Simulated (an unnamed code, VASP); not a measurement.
ZnO in VASP and in the unnamed code

INCAR

```
SYSTEM = ZnO
PREC = Accurate
ENCUT = 1340
EDIFF = 1E-6
ISMEAR = 0
SIGMA = 0.05
LREAL = .False.
LASPH = .True.
NELM = 120
ALGO = Normal
ISIF = 2
LWAVE = .False.
LCHARG = .True.
GGA = CA
LELF = .True.
LVHAR = .True.
NBANDS = 16
GGA_COMPAT = .False.
```

File KPOINTS:

```
Automatic mesh
0
Gamma
  12 12 12
  0 0 0
```

Contents of POSCAR:

```
ZnO
1.0
    0.0162708150      2.1694420000      2.1694420000
    2.1857128150      0.0000000000      2.1857128150
    2.1694420000      2.1694420000      0.0162708150
Zn O
1 1
Direct
    0.0000000000      0.0000000000      0.0000000000
    0.5000000000      0.5000000000      0.5000000000
```

Input for the unnamed code:

```yaml
crystal:
  lattice:
    - [0.016270815, 2.169442, 2.169442]
    - [2.185712815, 0.0, 2.185712815]
    - [2.169442, 2.169442, 0.016270815]
  atoms:
    - { symbol: Zn, position: [0.0, 0.0, 0.0] }
    - { symbol: O, position: [0.5, 0.5, 0.5] }
basis:
  ecutwfc: 420
kpoints:
  mp_grid: { grid: [12, 12, 12] }
hamiltonian:
  xc: lda
scf:
  occupations: { method: gaussian, width: 0.05 }
output:
  forces: true
  stress: true
  eigenvalues: true
```

Change from the starting cell: strain +0.0150 x Voigt [0, 0, 0, 0, 1, 0], atoms carried along.

Alike in both runs: task single point; functional LDA; k mesh 12 × 12 × 12; occupations gaussian, width 0.05 eV; no spin polarisation.

|  | VASP | unnamed code |
| --- | --- | --- |
| version | VASP 6.6.1 | unnamed code |
| potentials or method | VASP PAW LDA potentials, release 64 (Zn, O_h) | scalar-relativistic, plane waves, PAW |
| plane-wave cutoff (eV) | 1340 | 420 |
| valence electrons in the cell | 18 | 18 |

```tsv
	VASP	unnamed code	unnamed code less VASP
gap on the k mesh at the Fermi level (eV)	0.67	0.67	-0.003
least direct gap on the mesh (eV)	1.84	1.85	+0.003
pressure (GPa)	-14.2	-15.0	-0.83
traceless stress, the component that is largest in VASP (GPa)	-1.31	-1.32	-0.010
```

LDA's correlation is that of Perdew and Zunger in VASP and of Perdew and Wang (1992) in the unnamed code.
